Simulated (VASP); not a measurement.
# Si2Mo (Cm) in VASP: single point with PBEsol

Aim: the single point of Si2Mo with PBEsol.

Everything below comes from runs of VASP 6.6.1. Logs are shortened: lines on timing, memory, paths and dates and some standing lists are left out, and cuts for length are marked.

### Step 1. The cell of the first run

The structure is monoclinic, space group Cm (No. 8). The conventional cell has a = 8.447 Å, b = 3.190 Å, c = 3.190 Å, α = 90.00°, β = 112.19°, γ = 90.00°. Within 3.2 Å of Si (site symmetry m) lie 5 Mo at 2.43 to 2.79 Å and 9 Si at 2.55 to 3.19 Å. Within 3.3 Å of Si (site symmetry m) lie 5 Mo at 2.49 to 2.72 Å and 9 Si at 2.55 to 3.19 Å. Mo (site symmetry m) has 10 Si at 2.43 to 2.79 Å and 4 Mo at 3.19 Å within 3.2 Å.

### Step 2. Single point, PBEsol (atoms displaced along several vibrational modes)

Input file INCAR:

```
SYSTEM = Si2Mo
  PREC = Accurate
  ENCUT = 520
  EDIFF = 1E-6
  ISMEAR = 0
  SIGMA = 0.15
  LREAL = .FALSE.
  LASPH = .TRUE.
  NELM = 60
  ALGO = Normal
  ISIF = 2
  LWAVE = .FALSE.
  LCHARG = .FALSE.
  GGA = PS
  NBANDS = 18
```

Input file KPOINTS:

```
Automatic mesh
0
G
  18 18 18
  0 0 0
```

Input file POSCAR:

```
Si2Mo
1.0
   -1.5951226549      1.5951226549      3.9109090651
    1.5951226549     -1.5951226549      3.9109090651
    1.5951226549      1.5951226549     -3.9109090651
Si Mo
2 1
Direct
    0.3350567058      0.2689175912     -0.0661391146
    0.6649432942      0.6345381088     -0.0304051854
    0.0000000000      0.0282589543      0.0282589543
```

Potentials or basis: VASP PAW PBE potentials, release 64 (Si, Mo_sv).

On the command line:

```console
$ cat potpaw_PBE.64/Si/POTCAR potpaw_PBE.64/Mo_sv/POTCAR > POTCAR
$ mpirun -np 1 vasp_std > vasp.out
```

OUTCAR:

```text
SYSTEM = Si2Mo
   PREC = Accurate
   ENCUT = 520
   EDIFF = 1E-6
   ISMEAR = 0
   LREAL = .FALSE.
   LASPH = .TRUE.
   NELM = 60
   ISIF = 2
   GGA = PS

 ion  position               nearest neighbor table
   1  0.335  0.269  0.934-   3 2.43   3 2.43   2 2.55   2 2.55   2 2.58   3 2.64   2 2.69   2 2.69
                             3 2.79   3 2.79
   2  0.665  0.635  0.970-   3 2.49   3 2.49   1 2.55   1 2.55   1 2.58   3 2.63   1 2.69   1 2.69
                             3 2.72   3 2.72
   3  0.000  0.028  0.028-   1 2.43   1 2.43   2 2.49   2 2.49   2 2.63   1 2.64   2 2.72   2 2.72
                             1 2.79   1 2.79

  LATTYP: Found a body centered tetragonal cell.
 ALAT       =     3.1902453098
 C/A-ratio  =     2.4517920632

  Lattice vectors:

 A1 = (  -1.5951226549,   1.5951226549,   3.9109090651)
 A2 = (   1.5951226549,  -1.5951226549,   3.9109090651)
 A3 = (   1.5951226549,   1.5951226549,  -3.9109090651)

Analysis of symmetry for initial positions (statically):
=====================================================================
 Subroutine PRICEL returns:
 Original cell was already a primitive cell.

 Routine SETGRP: Setting up the symmetry group for a
 body centered tetragonal supercell.

 Subroutine GETGRP returns: Found  2 space group operations
 (whereof  2 operations were pure point group operations)
 out of a pool of 16 trial point group operations.

The static configuration has the point symmetry C_1h.

Analysis of symmetry for dynamics (positions and initial velocities):
=====================================================================
 Subroutine PRICEL returns:
 Original cell was already a primitive cell.

 Routine SETGRP: Setting up the symmetry group for a
 body centered tetragonal supercell.

 Subroutine GETGRP returns: Found  2 space group operations
 (whereof  2 operations were pure point group operations)
 out of a pool of 16 trial point group operations.

The dynamic configuration has the point symmetry C_1h.

 Subroutine INISYM returns: Found  2 space group operations
 (whereof  2 operations are pure point group operations),
 and found     1 'primitive' translations

----------------------------------------------------------------------------------------

                                     Primitive cell

  volume of cell :      39.8039

  direct lattice vectors                    reciprocal lattice vectors
    -1.595122655  1.595122655  3.910909065     0.000000000  0.313455519  0.127847514
     1.595122655 -1.595122655  3.910909065     0.313455519  0.000000000  0.127847514
     1.595122655  1.595122655 -3.910909065     0.313455519  0.313455519  0.000000000

  length of vectors
     4.514869022  4.514869022  4.514869022     0.338525256  0.338525256  0.443293046

  position of ions in fractional coordinates (direct lattice)
     0.335056706  0.268917591  0.933860885
     0.664943294  0.634538109  0.969594815
     0.000000000  0.028258954  0.028258954

  ion indices of the primitive-cell ions
   primitive index   ion index
                 1           1
                 2           2
                 3           3

----------------------------------------------------------------------------------------

 KPOINTS: Automatic mesh

Automatic generation of k-mesh.
 Grid dimensions read from file:
 generate k-points for:   18   18   18

 Generating k-lattice:

  Cartesian coordinates                     Fractional coordinates (reciprocal lattice)
     0.000000000  0.017414196  0.007102640     0.055555556  0.000000000 -0.000000000
     0.017414196  0.000000000  0.007102640     0.000000000  0.055555556 -0.000000000
     0.017414196  0.017414196  0.000000000     0.000000000  0.000000000  0.055555556

  Length of vectors
     0.018806959  0.018806959  0.024627391

  Shift w.r.t. Gamma in fractional coordinates (k-lattice)
     0.000000000  0.000000000  0.000000000

 Subroutine IBZKPT returns following result:
 ===========================================

 Found   1550 irreducible k-points:

 Following reciprocal coordinates:
            Coordinates               Weight
  0.000000  0.000000  0.000000      1.000000
  0.055556  0.000000 -0.000000      4.000000
  0.000000  0.055556 -0.000000      2.000000
  0.055556  0.000000 -0.055556      2.000000
  0.111111  0.000000 -0.000000      4.000000
  0.000000  0.111111 -0.000000      2.000000
[... 16 lines left out ...]
  0.444444  0.000000  0.000000      4.000000
  0.000000  0.444444  0.000000      2.000000
 [... further k-points ...]
   k-points           NKPTS =   1550   k-points in BZ     NKDIM =   1550   number of bands    NBANDS=     18
   number of dos      NEDOS =    301   number of ions     NIONS =      3
   total plane-waves  NPLWV =  46656
   dimension x,y,z NGX =    36 NGY =   36 NGZ =   36
   dimension x,y,z NGXF=    72 NGYF=   72 NGZF=   72
   ions per type =               2   1
   NGX,Y,Z   is equivalent  to a cutoff of  13.26, 13.26, 13.26 a.u.
   NGXF,Y,Z  is equivalent  to a cutoff of  26.51, 26.51, 26.51 a.u.
 SYSTEM =  Si2Mo
   PREC   = accura    normal or accurate (medium, high low for compatibility)
   ISTART =      0    job   : 0-new  1-cont  2-samecut
   ICHARG =      2    charge: 1-file 2-atom 10-const
   ISPIN  =      1    spin polarized calculation?
   LNONCOLLINEAR =      F non collinear calculations
   LSORBIT =      F    spin-orbit coupling
   LASPH  =      T    aspherical Exc in radial PAW
   ENCUT  =  520.0 eV  38.22 Ry    6.18 a.u.   8.39  8.39  8.39*2*pi/ulx,y,z
   NELM   =     60;   NELMIN=  2; NELMDL= -5     # of ELM steps
   EDIFF  = 0.1E-05   stopping-criterion for ELM
   LREAL  =      F    real-space projection
   EDIFFG = 0.1E-04   stopping-criterion for IOM
   NSW    =      0    number of steps for IOM
   IBRION =     -1    ionic relax: 0-MD 1-quasi-New 2-CG
   NFREE  =      0    steps in history (QN), initial steepest desc. (CG)
   ISIF   =      2    stress and relaxation
   ISYM   =      2    0-nonsym 1-usesym 2-fastsym
   POTIM  = 0.5000    time-step for ionic-motion
   TEBEG  =    0.0;   TEEND  =   0.0 temperature during run
   PSTRESS=    0.0 pullay stress
   NELECT =      22.0000    total number of electrons
   NUPDOWN=      -1.0000    fix difference up-down
   EMIN   =  10.00;   EMAX   =-10.00  energy-range for DOS
   EFERMI =   0.00;   METHOD = LEGACY
   ISMEAR =     0;   SIGMA  =   0.15  broadening in eV -4-tet -1-fermi 0-gaus
   EFERMI_NEDOS =   21; number of points for ismear=-14 and -15
   IALGO  =     38    algorithm
   IMIX   =      4    mixing-type and parameters
     AMIX     =   0.40;   BMIX     =  1.00
     AMIX_MAG =   1.60;   BMIX_MAG =  1.00
  volume/ion in A,a.u.               =      13.27        89.54
  Fermi-wavevector in a.u.,A,eV,Ry     =   1.343509  2.538863 24.558723  1.805015
  Thomas-Fermi vector in A             =   2.471577
   LORBIT       =      0    0 simple, 1 ext, 2 COOP (PROOUT), +10 PAW based schemes
   GGA     = PS    functional components
   LHFCALC =     F    Hartree Fock is set to
   AEXX    =    0.0000 exact exchange contribution
   IVDW    =     0    specifies the selected vdW correction
   LEPSILON=     F    determine dielectric tensor
   LRPA    =     F    only Hartree local field effects (RPA)
 non-spin polarized calculation
 Gauss-broadening in eV      SIGMA  =   0.15
  energy-cutoff  :      520.00
  volume of cell :       39.80
 maximum number of plane-waves:      1104
 NGX is ok and might be reduce to    36

 number of electron      22.0000000 magnetization

 Free energy of the ion-electron system (eV)
  ---------------------------------------------------
  ext. energy  EPLUGINS =         0.00000000
  ---------------------------------------------------
  free energy    TOTEN  =       -24.74002027 eV

  energy without entropy =      -24.73704703  energy(sigma->0) =      -24.73853365

 E-fermi :  12.3202     XC(G=0): -12.5461

 val. band max:       12.3175263300   @ k =  -0.4444   0.5000   0.3333
 cond. band min:      12.3206544933   @ k =  -0.3333  -0.3889   0.3333
 fundamental gap:      0.0031281632
 Fermi energy:        12.3202187040

 k-point     1 :       0.0000    0.0000    0.0000
  band No.  band energies     occupation
      1     -48.2282      2.00000
      2     -22.4583      2.00000
      3     -22.3626      2.00000
      4     -22.3181      2.00000
      5      -1.1711      2.00000
      6       5.8748      2.00000
[... 10 lines left out ...]
     17      17.5138      0.00000
     18      18.2352      0.00000

 k-point     2 :       0.0556    0.0000   -0.0000
  band No.  band energies     occupation
      1     -48.2276      2.00000
      2     -22.4576      2.00000
      3     -22.3712      2.00000
      4     -22.3172      2.00000
      5      -1.1140      2.00000
      6       5.8813      2.00000
[... 10 lines left out ...]
     17      17.8933      0.00000
     18      18.2769      0.00000

 k-point     3 :       0.0000    0.0556   -0.0000
  band No.  band energies     occupation
      1     -48.2276      2.00000
      2     -22.4581      2.00000
      3     -22.3618      2.00000
      4     -22.3259      2.00000
      5      -1.1150      2.00000
      6       5.8742      2.00000
[... 10 lines left out ...]
     17      17.5646      0.00000
     18      18.5164      0.00000

 k-point     4 :       0.0556    0.0000   -0.0556
  band No.  band energies     occupation
      1     -48.2276      2.00000
      2     -22.4583      2.00000
      3     -22.3618      2.00000
      4     -22.3257      2.00000
      5      -1.1143      2.00000
      6       5.8845      2.00000
[... 375 lines left out ...]
      4     -22.3403      2.00000
      5       1.3617      2.00000
      6       4.2679      2.00000
[... 10 lines left out ...]
     17      19.3260      0.00000
     18      20.5672      0.00000

 k-point    23 :       0.4444    0.0000    0.0000
  band No.  band energies     occupation
      1     -48.2086      2.00000
      2     -22.6322      2.00000
      3     -22.4367      2.00000
      4     -22.2932      2.00000
      5       2.0298      2.00000
      6       3.4337      2.00000
[... 10 lines left out ...]
     17      19.3673      0.00000
     18      20.1080      0.00000

 k-point    24 :       0.0000    0.4444    0.0000
  band No.  band energies     occupation
      1     -48.2092      2.00000
      2     -22.5898      2.00000
      3     -22.4262      2.00000
      4     -22.3380      2.00000
      5       1.9463      2.00000
      6       3.4683      2.00000
[... 10 lines left out ...]
     17      18.6674      0.00000
     18      19.7166      0.00000

 [... further k-points ...]

------------------------ aborting loop because EDIFF is reached ----------------------------------------

  FORCE on cell =-STRESS in cart. coord.  units (eV):
  Direction    XX          YY          ZZ          XY          YZ          ZX
  --------------------------------------------------------------------------------------
  -------------------------------------------------------------------------------------
  Total        0.8908310      1.9072721      0.9798402      0.0000000      0.0000000     -0.1786886
  in kB       35.8575012     76.7710297     39.4402769      0.0000000      0.0000000     -7.1925279
  external PRESSURE =      50.6896026 kB  Pullay stress =       0.0000000 kB

 VOLUME and BASIS-vectors are now :
 -----------------------------------------------------------------------------
  energy-cutoff  :      520.00
  volume of cell :       39.80
      direct lattice vectors                 reciprocal lattice vectors
    -1.595122655  1.595122655  3.910909065     0.000000000  0.313455519  0.127847514
     1.595122655 -1.595122655  3.910909065     0.313455519  0.000000000  0.127847514
     1.595122655  1.595122655 -3.910909065     0.313455519  0.313455519  0.000000000

 POSITION                                       TOTAL-FORCE (eV/Angst)
 -----------------------------------------------------------------------------------
      1.38412      1.59512     -1.29016         1.890864      0.000000     -0.559698
      1.49812      1.59512      1.29016         0.598722     -0.000000      0.099119
      0.09015      0.00000      0.00000        -2.489587     -0.000000      0.460579
 -----------------------------------------------------------------------------------
    total drift:                               -0.000149     -0.000000      0.000002

  FREE ENERGIE OF THE ION-ELECTRON SYSTEM (eV)
  ---------------------------------------------------
  free  energy   TOTEN  =       -24.7400202737 eV

  energy  without entropy=      -24.7370470340  energy(sigma->0) =      -24.73853365
```

Wall time 9.3 min (1 thread of Intel Xeon 6975P-C (Granite Rapids), shared host); peak memory 1.1 GiB.

Results:

- Free energy: -24.7400 eV
- Pressure: 5.1 GPa
- Largest force: 2.532 eV/Å
- Band gap on the k mesh: zero (bands 11 and 12 overlap by 0.58 eV)

Forces on the atoms (eV/Å):
```
Si   1.891  0.000 -0.560
Si   0.599  0.000  0.099
Mo  -2.490  0.000  0.461
```

Stress tensor (GPa, compression positive):
```
 3.59  0.00 -0.72
 0.00  7.68  0.00
-0.72  0.00  3.94
```

Levels at points of the mesh, in eV from the Fermi level:
| k point | band 9 | band 10 | band 11 | band 12 | band 13 | band 14 |
| --- | --- | --- | --- | --- | --- | --- |
| (0.00, 0.00, 0.00) | -2.78 | -2.38 | 0.24 | 2.39 | 3.17 | 3.73 |
| (0.50, 0.00, 0.00) | -2.71 | -2.29 | -0.55 | 2.21 | 3.21 | 4.11 |
| (0.00, 0.50, 0.00) | -2.67 | -2.57 | -0.70 | 2.34 | 3.57 | 3.98 |
| (0.50, 0.00, 0.50) | -2.60 | -2.50 | -0.78 | 2.37 | 2.88 | 4.02 |
| (0.50, 0.50, 0.00) | -4.45 | -3.15 | -1.16 | 2.33 | 2.70 | 2.94 |
| (0.50, 0.50, 0.50) | -0.84 | -0.60 | -0.59 | 0.03 | 0.72 | 4.86 |

Caveat: the cell differs from its parent crystal (atoms displaced along several vibrational modes); the cell stands under pressure; the PAW data sets were made with another functional, which shifts forces and pressure a little.
